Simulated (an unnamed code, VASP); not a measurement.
One calculation of MgO, two programs

INCAR

```
PREC = Accurate
ENCUT = 520
EDIFF = 1E-7
ISMEAR = 0
SIGMA = 0.05
LREAL = False
LASPH = True
NELM = 100
ALGO = Normal
ISIF = 2
LWAVE = False
LCHARG = False
LDIPOL = True
IDIPOL = 3
DIPOL = 0.5 0.5 0.500
IBRION = 2
NSW = 90
EDIFFG = -0.015
KPAR = 4
```

The input KPOINTS:

```
Automatic mesh
0
Gamma
  8 8 1
```

Contents of POSCAR:

```
MgO
1.0
    2.9420210010      0.0000000000      0.0000000000
    0.0000000000      2.9420210010      0.0000000000
    0.0000000000      0.0000000000     28.4819380000
Mg O
7 7
Direct
    0.5000000000      0.5000000000      0.2808797632
    0.0000000000      0.0000000000      0.3539198421
    0.5000000000      0.5000000000      0.4269599211
    0.0000000000      0.0000000000      0.5000000000
    0.5000000000      0.5000000000      0.5730400789
    0.0000000000      1.0000000000      0.6460801579
    0.5000000000      0.5000000000      0.7191202368
    0.0000000000      1.0000000000      0.2808797632
    0.5000000000      0.5000000000      0.3539198421
    0.0000000000      1.0000000000      0.4269599211
    0.5000000000      0.5000000000      0.5000000000
    0.0000000000      0.0000000000      0.5730400789
    0.5000000000      0.5000000000      0.6460801579
    0.0000000000      0.0000000000      0.7191202368
```

Input for the unnamed code:

```yaml
crystal:
  lattice:
    - [2.942021001, 0.0, 0.0]
    - [0.0, 2.942021001, 0.0]
    - [0.0, 0.0, 28.481938]
  atoms:
    - { symbol: Mg, position: [0.5, 0.5, 0.2808797632] }
    - { symbol: O, position: [0.0, 1.0, 0.2808797632] }
    - { symbol: Mg, position: [0.0, 0.0, 0.3539198421] }
    - { symbol: O, position: [0.5, 0.5, 0.3539198421] }
    - { symbol: Mg, position: [0.5, 0.5, 0.4269599211] }
    - { symbol: O, position: [0.0, 1.0, 0.4269599211] }
    - { symbol: Mg, position: [0.0, 0.0, 0.5] }
    - { symbol: O, position: [0.5, 0.5, 0.5] }
    - { symbol: Mg, position: [0.5, 0.5, 0.5730400789] }
    - { symbol: O, position: [0.0, 0.0, 0.5730400789] }
    - { symbol: Mg, position: [0.0, 1.0, 0.6460801579] }
    - { symbol: O, position: [0.5, 0.5, 0.6460801579] }
    - { symbol: Mg, position: [0.5, 0.5, 0.7191202368] }
    - { symbol: O, position: [0.0, 0.0, 0.7191202368] }
basis:
  ecutwfc: 420
kpoints:
  mp_grid: { grid: [8, 8, 1] }
scf:
  occupations: { method: gaussian, width: 0.05 }
  n_extra_bands: 4
hamiltonian:
  xc: lda
  pseudopotentials: { kind: paw, paw: { folder: soft_1 } }
output:
  eigenvalues: true
  forces: true
  stress: false
efield:
  axis: 3
  dipole_correction: true
relax:
  f_tol: 0.015
  max_steps: 70
  adjacent_minimum: "off"
```

Alike in both runs: task relaxation of the atoms; functional LDA; k mesh 8 × 8 × 1; occupations gaussian, width 0.05 eV; no spin polarisation.

|  | VASP | unnamed code |
| --- | --- | --- |
| version | VASP 6.6.1 | unnamed code |
| potentials or method | VASP PAW LDA potentials, release 64 (Mg, O) | plane-wave PAW, scalar-relativistic |
| plane-wave cutoff (eV) | 520 | 420 |
| valence electrons in the cell | 56 | 112 |

The unnamed code gave:

```
gap on the k mesh at the Fermi level, each at its own relaxed structure (eV) : 3.83
```

**Question.** What did VASP give for the same quantities?

**Answer.** gap on the k mesh at the Fermi level, each at its own relaxed structure (eV): 3.84.

The unnamed code warns that its potentials were made for another functional, while VASP's fit it. LDA's correlation is that of Perdew and Zunger in VASP and of Perdew and Wang (1992) in the unnamed code. VASP's potentials hold 56 valence electrons a cell and the unnamed code's 112, so a difference there can come from the potentials and not from the codes.

Run times:

- unnamed code: 13 s of wall time on 8 threads of an Arm Neoverse V1, started by `dft run input.yaml --threads 8 --pin off --max-ram 18432MiB --backend cpu --events-out ev --progress --plain --runs-dir out`.

Each run was timed once on a host shared with other jobs, which can slow it. The unnamed code's time covers its whole relaxation, of 4 steps. The unnamed code was a development build. These times show the scale of the cost.
